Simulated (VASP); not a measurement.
Crystal: MnO2.

```
CELL_PARAMETERS angstrom
2.85658 0.00000 0.00000
-1.42829 2.47387 0.00000
0.00000 0.00000 4.60137
ATOMIC_POSITIONS crystal
Mn 0.00000 0.00000 0.50000
O 0.66667 0.33333 0.29371
O 0.33333 0.66667 0.70629
```

Base run:

```yaml
Program: VASP 6.6.1
Functional: LDA
Potentials_or_basis: VASP PAW LDA potentials, release 64 (Mn_pv, O)
Cutoff: 520 eV
k_mesh: 11 × 11 × 6
Occupations: fermi-dirac, width 0.03 eV
Spin: collinear spin, ferromagnetic start
Starting_moments: "[4.0, 0.0, 0.0] μB"
Hubbard_terms: Mn d U = 5.4 eV, J = 0.9 eV
```

Its results: band gap on the k mesh 2.11 eV (least direct gap 2.27 eV); pressure -3.5 GPa; net moment 3.00 μB per cell; site moments Mn +3.00; O -0.03 μB; largest force 0.227 eV/Å.

Q: The run is repeated on the same cell with these changes: hubbard terms from Mn d U = 5.4 eV, J = 0.9 eV to Mn d U = 7.0 eV. What comes out?

A: Band gap on the k mesh 1.40 eV (least direct gap 1.61 eV); pressure 2.7 GPa; net moment 3.00 μB per cell; site moments Mn +3.39; O -0.19 μB; largest force 0.104 eV/Å.

Caveats: a cell with one magnetic atom can't hold antiferromagnetic order, which such compounds often take; the cell stands under tension (at least some runs).

A k mesh can miss the band edges.

Of two timed runs behind this (LDA+U single point; inputs of 3 atoms), the shorter needed 3.7 min of wall time and the longer 3.8 min, on one MPI rank of virtual AMD Turin. Launch command: `mpirun -np 1 vasp_std > vasp.out`. The hosts were shared, so the times are rough.
